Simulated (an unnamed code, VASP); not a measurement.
**One calculation of Zn2SbO3, two programs**

```
CELL_PARAMETERS angstrom
5.54106 0.00000 0.00000
-2.77053 4.79870 0.00000
0.00000 0.00000 2.81258
ATOMIC_POSITIONS crystal
Zn 0.66667 0.33333 0.00000
Zn 0.33333 0.66667 0.00000
Sb 0.00000 0.00000 0.00000
O 0.50000 0.00000 0.50000
O 0.00000 0.50000 0.50000
O 0.50000 0.50000 0.50000
```

Change from the starting cell: species swapped into the NdB2Rh3 type (P6/mmm, No. 191).

Alike in both runs: functional PBE; k mesh 12 × 12 × 14; occupations gaussian, width 0.1 eV; no spin polarisation.

The unnamed code relaxed the structure, and its values are those at the end. VASP's run is a single point on that final structure, the one shown.

|  | VASP | unnamed code |
| --- | --- | --- |
| version | VASP 6.6.1 | unnamed code |
| potentials or method | VASP PAW PBE potentials, release 64 (Zn, Sb, O) | scalar-relativistic, plane waves, PAW |
| plane-wave cutoff (eV) | 520 | 420 |
| valence electrons in the cell | 47 | 57 |

```csv
,VASP,unnamed code,unnamed code less VASP
gap on the k mesh at the Fermi level (eV),none,none,-
pressure (GPa),0.5,0.0,-0.44
```

A gap of «none» marks a metal or a gap that the smearing closes. VASP's potentials hold 47 valence electrons a cell and the unnamed code's 57, so a difference there can come from the potentials and not from the codes.

Neither program's run includes spin-orbit coupling.

How long it took:

- unnamed code: 217 s of wall time on 1 thread of an Intel Xeon at 2.5 GHz (Skylake/Cascade Lake), started by `dft run input.yaml --threads 1 --pin off --max-ram 2560MiB --backend cpu --events-out ev --progress --plain --runs-dir out`.

Each time is that of a single run on a shared host, so it is rough. The unnamed code's time covers its whole relaxation, of 4 steps. The unnamed code was a development build.
